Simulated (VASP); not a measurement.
# HfSi in VASP: single point with r2SCAN

Aim: the single point of HfSi with r2SCAN.

Everything below comes from runs of VASP 6.6.1. Logs are shortened: lines on timing, memory, paths and dates and some standing lists are left out, and cuts for length are marked.

**1. The cell of the first run**

The typed cell holds 2 atoms: a = 3.778 Å, b = 3.778 Å, c = 3.779 Å, α = 60.00°, β = 60.00°, γ = 59.99°.

**2. Single point, r2SCAN**

POSCAR reads:

```
HfSi
1.0
    0.0005447104      2.6712275425      2.6713963338
    2.6716753054      0.0001600074      2.6717811312
    2.6719453068      2.6718828781     -0.0001099695
Hf Si
1 1
Direct
    1.0062610413      0.9970174943      1.0084811457
    0.5062609587      0.4970165057      0.5084828543
```

INCAR.step1 reads:

```
PREC = Accurate
ENCUT = 520
ISMEAR = -1
SIGMA = 0.1
LREAL = False
LASPH = True
NELM = 100
NBANDS = 14
GGA = PE
ALGO = Normal
EDIFF = 1E-4
LWAVE = True
LCHARG = False
```

INCAR.step2 reads:

```
PREC = Accurate
ENCUT = 520
EDIFF = 1E-6
ISMEAR = -1
SIGMA = 0.1
LREAL = False
LASPH = True
NELM = 100
ALGO = Normal
ISIF = 2
LWAVE = False
LCHARG = False
METAGGA = R2SCAN
LMIXTAU = True
NBANDS = 14
ISTART = 1
```

KPOINTS reads:

```
regular mesh
0
Gamma
  6 6 6
```

Potentials or basis: VASP PAW PBE potentials, release 64 (Hf_pv, Si).

The run is started by

```sh
> cat potpaw_PBE.64/Hf_pv/POTCAR potpaw_PBE.64/Si/POTCAR > POTCAR
> cp INCAR.step1 INCAR
> mpirun -np 1 vasp_std > vasp.out
> cp INCAR.step2 INCAR
> mpirun -np 1 vasp_std > vasp.out
```

OUTCAR:

```text
PREC = Accurate
   ENCUT = 520
   EDIFF = 1E-6
   ISMEAR = -1
   LREAL = False
   LASPH = True
   NELM = 100
   ISIF = 2
   METAGGA = R2SCAN
   ISTART = 1

 ion  position               nearest neighbor table
   1  0.006  0.997  0.008-   2 2.67   2 2.67   2 2.67   2 2.67   2 2.67   2 2.67
   2  0.506  0.497  0.508-   1 2.67   1 2.67   1 2.67   1 2.67   1 2.67   1 2.67

  Warning from LATTYP: Got some problem with cell dimensions!
  Tried to take original basis but could not verify dimensions!
  LATTYP: Found a triclinic cell.
 ALAT       =     3.7780057576
 B/A-ratio  =     1.0001724167
 C/A-ratio  =     0.9998673338
 COS(alpha) =     0.0000234835
 COS(beta)  =     0.4998013144
 COS(gamma) =     0.5001391740

  Lattice vectors:

 A1 = (   2.6714005964,   0.0006553356,  -2.6715063033)
 A2 = (   2.6719453068,   2.6718828781,  -0.0001099695)
 A3 = (   2.6711305950,  -2.6710675351,   0.0003847974)

Analysis of symmetry for initial positions (statically):
=====================================================================
 Subroutine PRICEL returns:
 Original cell was already a primitive cell.

 Routine SETGRP: Setting up the symmetry group for a
 triclinic supercell.

 Subroutine GETGRP returns: Found  2 space group operations
 (whereof  1 operations were pure point group operations)
 out of a pool of  2 trial point group operations.

The static configuration has the point symmetry C_1 .
 The point group associated with its full space group is S_2 .

Analysis of symmetry for dynamics (positions and initial velocities):
=====================================================================
 Subroutine PRICEL returns:
 Original cell was already a primitive cell.

 Routine SETGRP: Setting up the symmetry group for a
 triclinic supercell.

 Subroutine GETGRP returns: Found  2 space group operations
 (whereof  1 operations were pure point group operations)
 out of a pool of  2 trial point group operations.

The dynamic configuration has the point symmetry C_1 .
 The point group associated with its full space group is S_2 .

 Subroutine INISYM returns: Found  2 space group operations
 (whereof  1 operations are pure point group operations),
 and found     1 'primitive' translations

----------------------------------------------------------------------------------------

                                     Primitive cell

  volume of cell :      38.1348

  direct lattice vectors                    reciprocal lattice vectors
     0.000544710  2.671227543  2.671396334    -0.187196308  0.187208385  0.187177682
     2.671675305  0.000160007  2.671781131     0.187177050 -0.187173722  0.187123729
     2.671945307  2.671882878 -0.000109969     0.187139185  0.187116643 -0.187142978

  length of vectors
     3.777805613  3.778394285  3.778657149     0.324229736  0.324167456  0.324123752

  position of ions in fractional coordinates (direct lattice)
     0.006261041  0.997017494  0.008481146
     0.506260959  0.497016506  0.508482854

  ion indices of the primitive-cell ions
   primitive index   ion index
                 1           1
                 2           2

----------------------------------------------------------------------------------------

 KPOINTS: regular mesh

Automatic generation of k-mesh.
 Grid dimensions read from file:
 generate k-points for:    6    6    6

 Generating k-lattice:

  Cartesian coordinates                     Fractional coordinates (reciprocal lattice)
    -0.031199385  0.031201398  0.031196280     0.166666667  0.000000000  0.000000000
     0.031196175 -0.031195620  0.031187288    -0.000000000  0.166666667  0.000000000
     0.031189864  0.031186107 -0.031190496     0.000000000  0.000000000  0.166666667

  Length of vectors
     0.054038289  0.054027909  0.054020625

  Shift w.r.t. Gamma in fractional coordinates (k-lattice)
     0.000000000  0.000000000  0.000000000

 Subroutine IBZKPT returns following result:
 ===========================================

 Found    112 irreducible k-points:

 Following reciprocal coordinates:
            Coordinates               Weight
  0.000000  0.000000  0.000000      1.000000
  0.166667  0.000000  0.000000      2.000000
  0.333333  0.000000 -0.000000      2.000000
  0.500000  0.000000 -0.000000      1.000000
  0.000000  0.166667 -0.000000      2.000000
  0.166667  0.166667 -0.000000      2.000000
[... 16 lines left out ...]
  0.166667  0.000000  0.166667      2.000000
  0.000000  0.166667  0.166667      2.000000
 [... further k-points ...]
   k-points           NKPTS =    112   k-points in BZ     NKDIM =    112   number of bands    NBANDS=     14
   number of dos      NEDOS =    301   number of ions     NIONS =      2
   total plane-waves  NPLWV =  21952
   dimension x,y,z NGX =    28 NGY =   28 NGZ =   28
   dimension x,y,z NGXF=    56 NGYF=   56 NGZF=   56
   ions per type =               1   1
   NGX,Y,Z   is equivalent  to a cutoff of  12.32, 12.32, 12.32 a.u.
   NGXF,Y,Z  is equivalent  to a cutoff of  24.64, 24.64, 24.64 a.u.
 SYSTEM =  unknown system
   PREC   = accura    normal or accurate (medium, high low for compatibility)
   ISTART =      1    job   : 0-new  1-cont  2-samecut
   ICHARG =      0    charge: 1-file 2-atom 10-const
   ISPIN  =      1    spin polarized calculation?
   LNONCOLLINEAR =      F non collinear calculations
   LSORBIT =      F    spin-orbit coupling
   LASPH  =      T    aspherical Exc in radial PAW
   ENCUT  =  520.0 eV  38.22 Ry    6.18 a.u.   7.02  7.03  7.03*2*pi/ulx,y,z
   NELM   =    100;   NELMIN=  2; NELMDL=  0     # of ELM steps
   EDIFF  = 0.1E-05   stopping-criterion for ELM
   LREAL  =      F    real-space projection
[... 7 lines left out ...]
   TEBEG  =    0.0;   TEEND  =   0.0 temperature during run
   PSTRESS=    0.0 pullay stress
   NELECT =      14.0000    total number of electrons
   NUPDOWN=      -1.0000    fix difference up-down
   EMIN   =  10.00;   EMAX   =-10.00  energy-range for DOS
   EFERMI =   0.00;   METHOD = LEGACY
   ISMEAR =    -1;   SIGMA  =   0.10  broadening in eV -4-tet -1-fermi 0-gaus
   EFERMI_NEDOS =   21; number of points for ismear=-14 and -15
   IALGO  =     38    algorithm
   IMIX   =      4    mixing-type and parameters
     AMIX     =   0.40;   BMIX     =  1.00
     AMIX_MAG =   1.60;   BMIX_MAG =  1.00
  volume/ion in A,a.u.               =      19.07       128.67
  Fermi-wavevector in a.u.,A,eV,Ry     =   1.172224  2.215182 18.695880  1.374108
  Thomas-Fermi vector in A             =   2.308656
   LORBIT       =      0    0 simple, 1 ext, 2 COOP (PROOUT), +10 PAW based schemes
   METAGGA = R2SCAN    functional components
   LHFCALC =     F    Hartree Fock is set to
   AEXX    =    0.0000 exact exchange contribution
   IVDW    =     0    specifies the selected vdW correction
   LEPSILON=     F    determine dielectric tensor
   LRPA    =     F    only Hartree local field effects (RPA)
 non-spin polarized calculation
  energy-cutoff  :      520.00
  volume of cell :       38.13
 maximum number of plane-waves:      1034
   NGX = 13   NGY = 13   NGZ = 13

 number of electron      13.9999999 magnetization

 Free energy of the ion-electron system (eV)
  ---------------------------------------------------
  ext. energy  EPLUGINS =         0.00000000
  ---------------------------------------------------
  free energy    TOTEN  =       -55.11598801 eV

  energy without entropy =      -55.09543558  energy(sigma->0) =      -55.10571179

 E-fermi :   6.0321     XC(G=0): -11.6875

 val. band max:        5.9850676361   @ k =   0.1667   0.1667  -0.0000
 cond. band min:       6.1489750373   @ k =   0.5000   0.5000  -0.0000
 fundamental gap:      0.1639074012
 Fermi energy:         6.0321105667

 k-point     1 :       0.0000    0.0000    0.0000
  band No.  band energies     occupation
      1     -25.7417      2.00000
      2     -25.7417      2.00000
      3     -25.7416      2.00000
      4      -4.7832      2.00000
      5       6.4237      0.03908
      6       6.4245      0.03876
      7       6.4277      0.03757
      8       7.0034      0.00012
      9       7.0037      0.00012
     10       8.5344      0.00000
     11       8.5354      0.00000
     12       8.5383      0.00000
     13      14.9139      0.00000
     14      15.1002      0.00000

 k-point     2 :       0.1667    0.0000    0.0000
  band No.  band energies     occupation
      1     -25.7842      2.00000
      2     -25.7470      2.00000
      3     -25.7470      2.00000
      4      -4.2511      2.00000
      5       4.8830      1.99998
      6       5.4658      1.99308
      7       5.4665      1.99303
      8       7.0382      0.00009
      9       7.0388      0.00008
     10       8.5951      0.00000
     11      10.6069      0.00000
     12      10.6074      0.00000
     13      15.8878      0.00000
     14      16.4012      0.00000

 k-point     3 :       0.3333    0.0000   -0.0000
  band No.  band energies     occupation
      1     -25.8681      2.00000
      2     -25.7575      2.00000
      3     -25.7575      2.00000
      4      -2.7888      2.00000
      5       2.2589      2.00000
      6       4.2334      2.00000
      7       4.2343      2.00000
      8       8.3993      0.00000
      9       8.4003      0.00000
     10       8.9830      0.00000
     11      13.2407      0.00000
     12      13.3772      0.00000
     13      13.3776      0.00000
     14      16.2615      0.00000
[... 324 lines left out ...]
 k-point    23 :       0.1667    0.0000    0.1667
  band No.  band energies     occupation
      1     -25.7816      2.00000
      2     -25.7568      2.00000
      3     -25.7567      2.00000
      4      -4.1022      2.00000
      5       4.3122      2.00000
      6       5.7039      1.92764
      7       5.9821      1.24500
      8       5.9833      1.23913
      9       7.2858      0.00001
     10       9.8406      0.00000
     11       9.8416      0.00000
     12      10.6543      0.00000
     13      16.5917      0.00000
     14      17.1590      0.00000

 k-point    24 :       0.0000    0.1667    0.1667
  band No.  band energies     occupation
      1     -25.7816      2.00000
      2     -25.7568      2.00000
      3     -25.7566      2.00000
      4      -4.1023      2.00000
      5       4.3122      2.00000
      6       5.7037      1.92775
      7       5.9818      1.24630
      8       5.9840      1.23587
      9       7.2859      0.00001
     10       9.8400      0.00000
     11       9.8419      0.00000
     12      10.6544      0.00000
     13      16.5917      0.00000
     14      17.1588      0.00000

 [... further k-points ...]

------------------------ aborting loop because EDIFF is reached ----------------------------------------

  FORCE on cell =-STRESS in cart. coord.  units (eV):
  Direction    XX          YY          ZZ          XY          YZ          ZX
  --------------------------------------------------------------------------------------
  -------------------------------------------------------------------------------------
  Total       -0.0428660     -0.0417375     -0.0447461     -0.0012671      0.0007908     -0.0004874
  in kB       -1.8009517     -1.7535393     -1.8799418     -0.0532340      0.0332242     -0.0204777
  external PRESSURE =      -1.8114776 kB  Pullay stress =       0.0000000 kB

 VOLUME and BASIS-vectors are now :
 -----------------------------------------------------------------------------
  energy-cutoff  :      520.00
  volume of cell :       38.13
      direct lattice vectors                 reciprocal lattice vectors
     0.000544710  2.671227543  2.671396334    -0.187196308  0.187208385  0.187177682
     2.671675305  0.000160007  2.671781131     0.187177050 -0.187173722  0.187123729
     2.671945307  2.671882878 -0.000109969     0.187139185  0.187116643 -0.187142978

 POSITION                                       TOTAL-FORCE (eV/Angst)
 -----------------------------------------------------------------------------------
      2.68637      0.03954      2.68054         0.000000      0.000000      0.000000
      2.68678      2.71102      2.68029         0.000000      0.000000     -0.000000
 -----------------------------------------------------------------------------------
    total drift:                                0.000045     -0.000034      0.000031

  FREE ENERGIE OF THE ION-ELECTRON SYSTEM (eV)
  ---------------------------------------------------
  free  energy   TOTEN  =       -55.1159880052 eV

  energy  without entropy=      -55.0954355807  energy(sigma->0) =      -55.10571179
```

It took 2.2 min on 1 thread of AMD EPYC 9R45 (Zen 5), shared host; peak memory 0.18 GiB.

Results:

```yaml
Free_energy: -55.1160 eV
Pressure: -0.2 GPa
Band_gap_on_the_k_mesh: zero (bands 7 and 8 overlap by 0.50 eV)
```

Levels at points of the mesh, in eV from the Fermi level:
```tsv
k point	band 5	band 6	band 7	band 8	band 9	band 10
(0.00, 0.00, 0.00)	0.39	0.39	0.40	0.97	0.97	2.50
(0.50, 0.00, 0.00)	-5.74	-2.23	-2.23	3.56	3.56	4.11
(0.00, 0.50, 0.00)	-5.74	-2.23	-2.22	3.56	3.56	4.10
(0.50, 0.50, 0.00)	-3.34	-1.82	0.12	0.12	2.26	2.90
(0.00, 0.00, 0.50)	-5.74	-2.22	-2.22	3.56	3.56	4.10
(0.50, 0.50, 0.50)	-5.74	-2.23	-2.22	3.56	3.56	4.10
(0.50, 0.00, 0.50)	-3.34	-1.82	0.12	0.12	2.26	2.90
(0.00, 0.50, 0.50)	-3.34	-1.82	0.12	0.12	2.26	2.90
```

Caveat: the PAW data sets were made with another functional, which shifts forces and pressure a little; spin-orbit coupling is left out, which moves the levels of the heavy elements.

The gap in the log of VASP goes by the Fermi energy; the results here count the filled bands.